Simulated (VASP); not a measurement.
BaHf2O5:

```
CELL_PARAMETERS angstrom
0.00000 4.12110 4.12110
4.12110 0.00000 4.12110
4.12110 4.12110 0.00000
ATOMIC_POSITIONS crystal
Ba 0.00000 0.00000 0.00000
Hf 0.25000 0.25000 0.25000
Hf 0.75000 0.75000 0.75000
O 0.62058 0.62058 0.62058
O 0.62058 0.62058 0.13825
O 0.62058 0.13825 0.62058
O 0.13825 0.62058 0.62058
O 0.50000 0.50000 0.50000
```

The cell was generated, and may not be a known phase.

* Program: VASP 6.6.1
* Task: relaxation of cell and atoms
* Functional: PBE
* Potentials or basis: VASP PAW PBE potentials, release 64 (Ba_sv, Hf_pv, O)
* Cutoff: 600 eV
* k mesh: 3 × 3 × 3
* Occupations: gaussian, width 0.15 eV
* Spin: no spin polarisation

At the start: pressure 17.4 GPa; volume 17.50 Å³/atom.

Question: Where does the relaxation end?

Answer: Over 5 steps the energy falls by 181.5 meV/atom and the volume is 21.68 Å³/atom (+23.9 %); space group F-43m (No. 216, to 0.1 Å) before and after.

Step by step:
```
step  energy change (eV)  largest force (eV/Å)  pressure (GPa)  volume (Å³)
   1              0.0000                0.7387           17.35       139.98
   2             -0.6405                2.9195           -5.80       181.99
   3             -1.1108                1.8819            0.97       163.08
   4             -1.4500                0.0878            0.32       172.62
   5             -1.4521                0.0571            0.36       173.44
```

Final structure:
```cif
data_structure
_symmetry_space_group_name_H-M 'P 1'
_symmetry_Int_Tables_number 1
_cell_length_a 6.2597
_cell_length_b 6.2597
_cell_length_c 6.2597
_cell_angle_alpha 60.000
_cell_angle_beta 60.000
_cell_angle_gamma 60.000
_cell_volume 173.44
loop_
_atom_site_label
_atom_site_type_symbol
_atom_site_fract_x
_atom_site_fract_y
_atom_site_fract_z
_atom_site_occupancy
Ba1 Ba 0.00000 0.00000 0.00000 1
Hf1 Hf 0.25000 0.25000 0.25000 1
Hf2 Hf 0.75000 0.75000 0.75000 1
O1 O 0.62466 0.62466 0.62466 1
O2 O 0.62466 0.62466 0.12602 1
O3 O 0.62466 0.12602 0.62466 1
O4 O 0.12602 0.62466 0.62466 1
O5 O 0.50000 0.50000 0.50000 1
```

Caveat: the k points lie up to 0.41 Å⁻¹ apart in the final cell; the volume moved by over 15 % at a fixed basis, so the end points are rough; the relaxation stopped at a loose force limit of 0.08 eV/Å, so its end isn't a converged minimum.

Run time: the PBE cell relaxation behind this (8 atoms in its input) needed 3.9 min of wall time on one MPI rank of Intel Xeon 8481C. The command was `mpirun -np 1 vasp_std > vasp.out`. The host was shared with other jobs.
